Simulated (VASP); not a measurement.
Runs of VASP 6.6.1 on Cr. The structure is that of space group I4/mmm (No. 139), or close to it. The cells are those of the table. 

```csv
cell,further INCAR settings,gap on the mesh (eV),pressure (GPa)
"a = 2.512 Å, angles 105.4, 105.4, 118.0°, 1 atom",ALGO = Fast; EDIFF = 1e-07; NBANDS = 12,none,-5.5
"a = 2.591 Å, angles 100.0, 100.0, 130.6°, 1 atom",ALGO = Fast; EDIFF = 1e-06; NBANDS = 12,none,(c)
"a = 2.559 Å, angles 101.5, 101.5, 126.9°, 1 atom",ALGO = Fast; EDIFF = 1e-06; NBANDS = 12,none,3.5
"a = 2.538 Å, angles 117.3, 117.3, 94.8°, 1 atom",ALGO = Fast; EDIFF = 1e-07; NBANDS = 12,none,-3.2
"a = 2.501 Å, angles 107.3, 107.3, 113.9°, 1 atom",ALGO = Fast; EDIFF = 1e-06; NBANDS = 12,none,-8.2
"a = 2.530 Å, angles 103.5, 103.5, 122.2°, 1 atom",ALGO = Fast; EDIFF = 1e-06; NBANDS = 12,none,(b)
"a = 2.503 Å, angles 112.1, 112.1, 104.2°, 1 atom",ALGO = Fast; EDIFF = 1e-06; NBANDS = 12,none,(a)
"a = 2.517 Å, angles 114.7, 114.7, 99.4°, 1 atom",ALGO = Fast; EDIFF = 1e-06; NBANDS = 12,none,-5.2
```

Alike in all rows: task single point; level PBE; potentials or basis VASP PAW PBE potentials, release 64 (Cr_pv); no spin polarisation; k mesh 26 × 26 × 26; cutoff (eV) 520; smearing gaussian 0.15 eV.

Task: Fill in the values left out.

Result: (a) -8.0; (b) -1.9; (c) 9.8.

Caveats: the run has no spin polarisation.

A gap of «none» marks levels without a gap at the run's occupations.

Cost: 8 timed runs behind this (PBE single point) took 2.8 to 5 min of wall time each (median 3.5 min), on one MPI rank of AMD EPYC 7R43 (Zen 3). Launch command: `mpirun -np 1 vasp_std > vasp.out`. The hosts were shared with other jobs, which can slow a run.
